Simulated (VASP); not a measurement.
Write the native input for VASP 6.6.1 that does the following.

```yaml
Task: single point
Functional: PBE
Potentials_or_basis: VASP PAW PBE potentials, release 64 (Ga_d, P)
Cutoff: 500 eV
k_mesh: 8 × 8 × 8
Occupations: gaussian, width 0.05 eV
Spin: no spin polarisation
Dipole_correction: no
Further_INCAR_settings: ALGO = Normal; EDIFF = 1e-06; NBANDS = 16
```

The structure of GaP lies in POSCAR:

```
GaP
1.0
    0.0000000000      2.8144688892      2.8144688892
    2.7525368110      0.0619320782      2.7525368110
    2.7525368110      2.7525368110      0.0619320782
Ga P
1 1
Direct
    0.0000000000      0.0000000000      0.0000000000
    0.7500000000      0.7500000000      0.7500000000
```

This cell differs from its parent crystal: strain +0.0450 x Voigt [0, 0, 0, 1, 0, 0].

These files were run (other wordings do the same):

INCAR

```
SYSTEM = GaP
  PREC = Accurate
  ENCUT = 500
  EDIFF = 1E-6
  ISMEAR = 0
  SIGMA = 0.05
  LREAL = .FALSE.
  LASPH = .TRUE.
  NELM = 120
  ALGO = Normal
  ISIF = 2
  LWAVE = .FALSE.
  LCHARG = .FALSE.
  GGA = PE
  NBANDS = 16
  GGA_COMPAT = .FALSE.
```

KPOINTS

```
regular mesh
0
G
  8 8 8
  0 0 0
```

Potentials or basis: VASP PAW PBE potentials, release 64 (Ga_d, P).

Run with:

```console
$ cat potpaw_PBE.64/Ga_d/POTCAR potpaw_PBE.64/P/POTCAR > POTCAR
$ mpirun -np 1 vasp_std > vasp.out
```

It gave:

| Quantity | Value |
| --- | --- |
| Pressure | 0.2 GPa |
| Largest force | 0.299 eV/Å |
| Band gap on the k mesh | 1.33 eV, indirect (least direct gap 1.46 eV) |

Caveat: the cell differs from its parent crystal (strain +0.0450 x Voigt [0, 0, 0, 1, 0, 0]).

Run time: 85 s on 1 thread of Intel Xeon 8259CL, with other jobs on the host, peak memory 0.2 GiB.
